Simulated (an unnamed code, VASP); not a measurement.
# Two plane-wave programs on Sn3Te2O

```
CELL_PARAMETERS angstrom
4.57297 0.00000 0.00000
-2.28649 3.96031 0.00000
0.00000 0.00000 10.77687
ATOMIC_POSITIONS crystal
Sn 0.50000 0.00000 0.50000
Sn 0.00000 0.50000 0.50000
Sn 0.50000 0.50000 0.50000
Te 0.33333 0.66667 0.00000
Te 0.66667 0.33333 0.00000
O 0.00000 0.00000 0.50000
```

Alike in both runs: task relaxation of cell and atoms; functional PBE; k mesh 6 × 6 × 2; occupations gaussian, width 0.1 eV; no spin polarisation.

```csv
,VASP,unnamed code
version,VASP 6.6.1,unnamed code
potentials or method,"VASP PAW PBE potentials, release 64 (Sn_d, Te, O)","scalar-relativistic, plane waves, PAW"
plane-wave cutoff (eV),600,420
valence electrons in the cell,60,80
```

|  | VASP | unnamed code | unnamed code less VASP |
| --- | --- | --- | --- |
| gap on the k mesh at the Fermi level, each at its own relaxed structure (eV) | none | none | - |
| relaxed volume (Å³/atom) | 31.44 | 31.59 | +0.153 |
| relaxed length of the cell vector where the two differ most in proportion (Å) | 5.753 | 5.781 | +0.0280 |

A gap of «none» marks a metal or a gap that the smearing closes. VASP's potentials hold 60 valence electrons a cell and the unnamed code's 80, so a difference there can come from the potentials and not from the codes.

Spin-orbit coupling is off throughout.

Cost of the runs:

- unnamed code: 6.0 min of wall time on 1 thread of an Intel Xeon at 2.5 GHz (Skylake/Cascade Lake), started by `dft run input.yaml --threads 1 --pin off --max-ram 2560MiB --backend cpu --events-out ev --progress --plain --runs-dir out`.

Each time is that of a single run on a host shared with other jobs, which can slow it. The unnamed code's time covers its whole relaxation, of 18 steps. The unnamed code was a development build.
